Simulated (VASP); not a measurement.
# Te3W (I4/mmm) in VASP: notebook

Runs on Te3W. Level: PBE. Tasks: single point, relaxation of cell and atoms.

Program: VASP 6.6.1. These are calculated values, not measurements. Logs are shortened: lines on timing, memory, paths and dates and some standing lists are left out, and cuts for length are marked.

## 1. The cell of the first run

The structure is tetragonal, space group I4/mmm (No. 139). The conventional cell has a = 4.690 Å, b = 4.690 Å, c = 10.475 Å, α = 90.00°, β = 90.00°, γ = 90.00°. Within 4.4 Å of Te (site symmetry 4/mmm) lie 4 W at 3.32 Å and 8 Te at 3.52 Å. Te (site symmetry -4m2) has 8 Te at 3.32 to 3.52 Å and 4 W at 3.52 Å within 4.4 Å. W (site symmetry 4/mmm) has 12 Te at 3.32 to 3.52 Å within 4.4 Å.

## 2. Single point, PBE

Input file INCAR:

```
  PREC = Accurate
  ENCUT = 500
  EDIFF = 1E-6
  ISMEAR = 0
  SIGMA = 0.1
  LREAL = False
  LASPH = True
  NELM = 120
  ALGO = Normal
  ISIF = 2
  LWAVE = False
  LCHARG = True
  GGA = PE
  LELF = True
  LVHAR = True
  NBANDS = 24
  GGA_COMPAT = False
```

Input file KPOINTS:

```
regular mesh
0
Gamma
  6 6 6
```

Input file POSCAR:

```
Te3W
1.0
   -2.3447735098      2.3447735098      5.2376758920
    2.3447735098     -2.3447735098      5.2376758920
    2.3447735098      2.3447735098     -5.2376758920
Te W
3 1
Direct
    0.5000000000      0.5000000000      0.0000000000
    0.2500000000      0.7500000000      0.5000000000
    0.7500000000      0.2500000000      0.5000000000
    0.0000000000      0.0000000000      0.0000000000
```

Potentials or basis: VASP PAW PBE potentials, release 64 (Te, W_sv).

Command:

```sh
$ cat potpaw_PBE.64/Te/POTCAR potpaw_PBE.64/W_sv/POTCAR > POTCAR
$ mpirun -np 1 vasp_std > vasp.out
```

OUTCAR:

```text
PREC = Accurate
   ENCUT = 500
   EDIFF = 1E-6
   ISMEAR = 0
   LREAL = False
   LASPH = True
   NELM = 120
   ISIF = 2
   GGA = PE

 ion  position               nearest neighbor table
   1  0.500  0.500  0.000-   4 3.32   4 3.32   4 3.32   4 3.32   3 3.52   2 3.52   3 3.52   2 3.52
                             2 3.52   2 3.52   3 3.52   3 3.52
   2  0.250  0.750  0.500-   3 3.32   3 3.32   3 3.32   3 3.32   4 3.52   1 3.52   4 3.52   1 3.52
                             4 3.52   4 3.52   1 3.52   1 3.52
   3  0.750  0.250  0.500-   2 3.32   2 3.32   2 3.32   2 3.32   4 3.52   1 3.52   4 3.52   1 3.52
                             1 3.52   1 3.52   4 3.52   4 3.52
   4  0.000  0.000  0.000-   1 3.32   1 3.32   1 3.32   1 3.32   3 3.52   2 3.52   3 3.52   2 3.52
                             3 3.52   3 3.52   2 3.52   2 3.52

  LATTYP: Found a body centered tetragonal cell.
 ALAT       =     4.6895470196
 C/A-ratio  =     2.2337662338

  Lattice vectors:

 A1 = (  -2.3447735098,   2.3447735098,   5.2376758920)
 A2 = (   2.3447735098,  -2.3447735098,   5.2376758920)
 A3 = (   2.3447735098,   2.3447735098,  -5.2376758920)

Analysis of symmetry for initial positions (statically):
=====================================================================
 Subroutine PRICEL returns:
 Original cell was already a primitive cell.

 Routine SETGRP: Setting up the symmetry group for a
 body centered tetragonal supercell.

 Subroutine GETGRP returns: Found 16 space group operations
 (whereof 16 operations were pure point group operations)
 out of a pool of 16 trial point group operations.

The static configuration has the point symmetry D_4h.

Analysis of symmetry for dynamics (positions and initial velocities):
=====================================================================
 Subroutine PRICEL returns:
 Original cell was already a primitive cell.

 Routine SETGRP: Setting up the symmetry group for a
 body centered tetragonal supercell.

 Subroutine GETGRP returns: Found 16 space group operations
 (whereof 16 operations were pure point group operations)
 out of a pool of 16 trial point group operations.

The dynamic configuration has the point symmetry D_4h.

 Subroutine INISYM returns: Found 16 space group operations
 (whereof 16 operations are pure point group operations),
 and found     1 'primitive' translations

----------------------------------------------------------------------------------------

                                     Primitive cell

  volume of cell :     115.1862

  direct lattice vectors                    reciprocal lattice vectors
    -2.344773510  2.344773510  5.237675892     0.000000000  0.213240212  0.095462188
     2.344773510 -2.344773510  5.237675892     0.213240212  0.000000000  0.095462188
     2.344773510  2.344773510 -5.237675892     0.213240212  0.213240212  0.000000000

  length of vectors
     6.199126904  6.199126904  6.199126904     0.233633083  0.233633083  0.301567200

  position of ions in fractional coordinates (direct lattice)
     0.500000000  0.500000000  0.000000000
     0.250000000  0.750000000  0.500000000
     0.750000000  0.250000000  0.500000000
     0.000000000  0.000000000  0.000000000

  ion indices of the primitive-cell ions
   primitive index   ion index
                 1           1
                 2           2
                 3           3
                 4           4

----------------------------------------------------------------------------------------

 KPOINTS: regular mesh

Automatic generation of k-mesh.
 Grid dimensions read from file:
 generate k-points for:    6    6    6

 Generating k-lattice:

  Cartesian coordinates                     Fractional coordinates (reciprocal lattice)
     0.000000000  0.035540035  0.015910365     0.166666667  0.000000000  0.000000000
     0.035540035  0.000000000  0.015910365     0.000000000  0.166666667  0.000000000
     0.035540035  0.035540035  0.000000000     0.000000000  0.000000000  0.166666667

  Length of vectors
     0.038938847  0.038938847  0.050261200

  Shift w.r.t. Gamma in fractional coordinates (k-lattice)
     0.000000000  0.000000000  0.000000000

 Subroutine IBZKPT returns following result:
 ===========================================

 Found     30 irreducible k-points:

 Following reciprocal coordinates:
            Coordinates               Weight
  0.000000  0.000000  0.000000      1.000000
  0.166667  0.000000  0.000000      8.000000
  0.333333  0.000000 -0.000000      8.000000
  0.500000  0.000000 -0.000000      4.000000
  0.166667  0.166667 -0.000000      8.000000
  0.333333  0.166667 -0.000000     16.000000
[... 16 lines left out ...]
 -0.333333 -0.333333  0.166667      8.000000
 -0.166667 -0.333333  0.166667      8.000000
 [... further k-points ...]
   k-points           NKPTS =     30   k-points in BZ     NKDIM =     30   number of bands    NBANDS=     24
   number of dos      NEDOS =    301   number of ions     NIONS =      4
   total plane-waves  NPLWV = 110592
   dimension x,y,z NGX =    48 NGY =   48 NGZ =   48
   dimension x,y,z NGXF=    96 NGYF=   96 NGZF=   96
   ions per type =               3   1
   NGX,Y,Z   is equivalent  to a cutoff of  12.87, 12.87, 12.87 a.u.
   NGXF,Y,Z  is equivalent  to a cutoff of  25.74, 25.74, 25.74 a.u.
 SYSTEM =  unknown system
   PREC   = accura    normal or accurate (medium, high low for compatibility)
   ISTART =      0    job   : 0-new  1-cont  2-samecut
   ICHARG =      2    charge: 1-file 2-atom 10-const
   ISPIN  =      1    spin polarized calculation?
   LNONCOLLINEAR =      F non collinear calculations
   LSORBIT =      F    spin-orbit coupling
   LASPH  =      T    aspherical Exc in radial PAW
   ENCUT  =  500.0 eV  36.75 Ry    6.06 a.u.  11.30 11.30 11.30*2*pi/ulx,y,z
   NELM   =    120;   NELMIN=  2; NELMDL= -5     # of ELM steps
   EDIFF  = 0.1E-05   stopping-criterion for ELM
   LREAL  =      F    real-space projection
   EDIFFG = 0.1E-04   stopping-criterion for IOM
   NSW    =      0    number of steps for IOM
   IBRION =     -1    ionic relax: 0-MD 1-quasi-New 2-CG
   NFREE  =      0    steps in history (QN), initial steepest desc. (CG)
   ISIF   =      2    stress and relaxation
   ISYM   =      2    0-nonsym 1-usesym 2-fastsym
   POTIM  = 0.5000    time-step for ionic-motion
   TEBEG  =    0.0;   TEEND  =   0.0 temperature during run
   PSTRESS=    0.0 pullay stress
   NELECT =      32.0000    total number of electrons
   NUPDOWN=      -1.0000    fix difference up-down
   EMIN   =  10.00;   EMAX   =-10.00  energy-range for DOS
   EFERMI =   0.00;   METHOD = LEGACY
   ISMEAR =     0;   SIGMA  =   0.10  broadening in eV -4-tet -1-fermi 0-gaus
   EFERMI_NEDOS =   21; number of points for ismear=-14 and -15
   IALGO  =     38    algorithm
   IMIX   =      4    mixing-type and parameters
     AMIX     =   0.40;   BMIX     =  1.00
     AMIX_MAG =   1.60;   BMIX_MAG =  1.00
  volume/ion in A,a.u.               =      28.80       194.33
  Fermi-wavevector in a.u.,A,eV,Ry     =   1.068213  2.018631 15.525334  1.141080
  Thomas-Fermi vector in A             =   2.203854
   LORBIT       =      0    0 simple, 1 ext, 2 COOP (PROOUT), +10 PAW based schemes
   GGA     = PE    functional components
   LHFCALC =     F    Hartree Fock is set to
   AEXX    =    0.0000 exact exchange contribution
   IVDW    =     0    specifies the selected vdW correction
   LEPSILON=     F    determine dielectric tensor
   LRPA    =     F    only Hartree local field effects (RPA)
 non-spin polarized calculation
 Gauss-broadening in eV      SIGMA  =   0.10
  energy-cutoff  :      500.00
  volume of cell :      115.19
 maximum number of plane-waves:      2948
 NGX is ok and might be reduce to    48

 number of electron      32.0000001 magnetization

 Free energy of the ion-electron system (eV)
  ---------------------------------------------------
  ext. energy  EPLUGINS =         0.00000000
  ---------------------------------------------------
  free energy    TOTEN  =       -17.01094758 eV

  energy without entropy =      -16.97880792  energy(sigma->0) =      -16.99487775

 E-fermi :   7.1912     XC(G=0): -10.1414

 val. band max:        7.1910029727   @ k =  -0.1667   0.3333   0.1667
 cond. band min:       7.1982776612   @ k =  -0.1667  -0.1667   0.1667
 fundamental gap:      0.0072746884
 Fermi energy:         7.1911975507

 k-point     1 :       0.0000    0.0000    0.0000
  band No.  band energies     occupation
      1     -67.5335      2.00000
      2     -31.7529      2.00000
      3     -31.5817      2.00000
      4     -31.5817      2.00000
      5      -6.2135      2.00000
      6      -3.1626      2.00000
[... 16 lines left out ...]
     23      11.8235      0.00000
     24      13.5161      0.00000

 k-point     2 :       0.1667    0.0000    0.0000
  band No.  band energies     occupation
      1     -67.5336      2.00000
      2     -31.7529      2.00000
      3     -31.5821      2.00000
      4     -31.5816      2.00000
      5      -6.0305      2.00000
      6      -3.2311      2.00000
[... 16 lines left out ...]
     23      11.6060      0.00000
     24      13.4928      0.00000

 k-point     3 :       0.3333    0.0000   -0.0000
  band No.  band energies     occupation
      1     -67.5336      2.00000
      2     -31.7528      2.00000
      3     -31.5828      2.00000
      4     -31.5816      2.00000
      5      -5.5082      2.00000
      6      -3.7403      2.00000
[... 16 lines left out ...]
     23      11.8637      0.00000
     24      12.1595      0.00000
[... 514 lines left out ...]
 k-point    23 :      -0.3333   -0.3333    0.1667
  band No.  band energies     occupation
      1     -67.5336      2.00000
      2     -31.7529      2.00000
      3     -31.5820      2.00000
      4     -31.5820      2.00000
      5      -5.5370      2.00000
      6      -3.9135      2.00000
[... 16 lines left out ...]
     23      11.6931      0.00000
     24      12.1472      0.00000

 k-point    24 :      -0.1667   -0.3333    0.1667
  band No.  band energies     occupation
      1     -67.5336      2.00000
      2     -31.7529      2.00000
      3     -31.5821      2.00000
      4     -31.5817      2.00000
      5      -5.8308      2.00000
      6      -3.6899      2.00000
[... 16 lines left out ...]
     23      11.3879      0.00000
     24      12.9257      0.00000

 [... further k-points ...]

------------------------ aborting loop because EDIFF is reached ----------------------------------------

  FORCE on cell =-STRESS in cart. coord.  units (eV):
  Direction    XX          YY          ZZ          XY          YZ          ZX
  --------------------------------------------------------------------------------------
  -------------------------------------------------------------------------------------
  Total       -6.3320420     -6.3320420     -9.6795667      0.0000000      0.0000000      0.0000000
  in kB      -88.0752651    -88.0752651   -134.6375160      0.0000000      0.0000000      0.0000000
  external PRESSURE =    -103.5960154 kB  Pullay stress =       0.0000000 kB

 VOLUME and BASIS-vectors are now :
 -----------------------------------------------------------------------------
  energy-cutoff  :      500.00
  volume of cell :      115.19
      direct lattice vectors                 reciprocal lattice vectors
    -2.344773510  2.344773510  5.237675892     0.000000000  0.213240212  0.095462188
     2.344773510 -2.344773510  5.237675892     0.213240212  0.000000000  0.095462188
     2.344773510  2.344773510 -5.237675892     0.213240212  0.213240212  0.000000000

 POSITION                                       TOTAL-FORCE (eV/Angst)
 -----------------------------------------------------------------------------------
      0.00000      0.00000      5.23768         0.000000      0.000000      0.000000
      2.34477     -0.00000      2.61884        -0.000000      0.000000     -0.000000
     -0.00000      2.34477      2.61884         0.000000     -0.000000      0.000000
      0.00000      0.00000      0.00000         0.000000      0.000000      0.000000
 -----------------------------------------------------------------------------------
    total drift:                                0.000000     -0.000000     -0.000000

  FREE ENERGIE OF THE ION-ELECTRON SYSTEM (eV)
  ---------------------------------------------------
  free  energy   TOTEN  =       -17.0109475755 eV

  energy  without entropy=      -16.9788079210  energy(sigma->0) =      -16.99487775
```

It took 59 s on 1 thread of Intel Xeon 6975P-C (Granite Rapids), shared host; peak memory 0.35 GiB.

What came out:

```yaml
Free_energy: -17.0109 eV
Pressure: -10.4 GPa
Band_gap_on_the_k_mesh: zero (bands 16 and 17 overlap by 0.99 eV)
```

Caveat: the cell stands under tension; spin-orbit coupling is left out, which moves the levels of the heavy elements.

(Continued in part 2 of 2.)

The gap in the log of VASP goes by the Fermi energy; the results here count the filled bands.